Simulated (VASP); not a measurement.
Write the native input for VASP 6.6.1 that does the following.

| Item | Value |
| --- | --- |
| Task | single point |
| Functional | PBE |
| Potentials or basis | VASP PAW PBE potentials, release 64 (In_d, Sb) |
| Cutoff | 520 eV |
| k mesh | 2 × 2 × 2 |
| Occupations | gaussian, width 0.1 eV |
| Spin | no spin polarisation |
| Dipole correction | no |
| Further INCAR settings | ALGO = Normal; EDIFF = 1e-07; NBANDS = 16 |

The structure of InSb lies in POSCAR:

```
InSb
1.0
    0.0000000000      3.0735130000      3.0735130000
    3.0735130000      0.0000000000      3.0735130000
    3.0735130000      3.0735130000      0.0000000000
In Sb
1 1
Direct
    0.0005158592     -0.0001166418      0.0000392060
    0.4995134232      0.5001101346      0.4999630716
```

These files were run (other wordings do the same):

INCAR

```
SYSTEM = InSb
PREC = Accurate ; ENCUT = 520
EDIFF = 1E-7 ; ISMEAR = 0
SIGMA = 0.1 ; LREAL = .FALSE.
LASPH = .TRUE. ; NELM = 60
ALGO = Normal ; ISIF = 2
LWAVE = .FALSE. ; LCHARG = .TRUE.
GGA = PE ; LELF = .TRUE.
LVHAR = .TRUE. ; NBANDS = 16
```

KPOINTS

```
Automatic mesh
0
G
  2 2 2
  0 0 0
```

Potentials or basis: VASP PAW PBE potentials, release 64 (In_d, Sb).

Command:

```sh
$ cat potpaw_PBE.64/In_d/POTCAR potpaw_PBE.64/Sb/POTCAR > POTCAR
$ mpirun -np 1 vasp_std > vasp.out
```

It gave:

| Quantity | Value |
| --- | --- |
| Pressure | 9.6 GPa |
| Largest force | 0.005 eV/Å |
| Band gap on the k mesh | zero (band 9 reaches 7.14 eV, above the bottom of band 10 at 4.64 eV) |

Caveat: the k points lie up to 0.89 Å⁻¹ apart; spin-orbit coupling is left out, which moves the levels of the heavy elements.

It took 19 s on 1 thread of AMD EPYC 9R45, with other jobs on the host, peak memory 0.15 GiB.
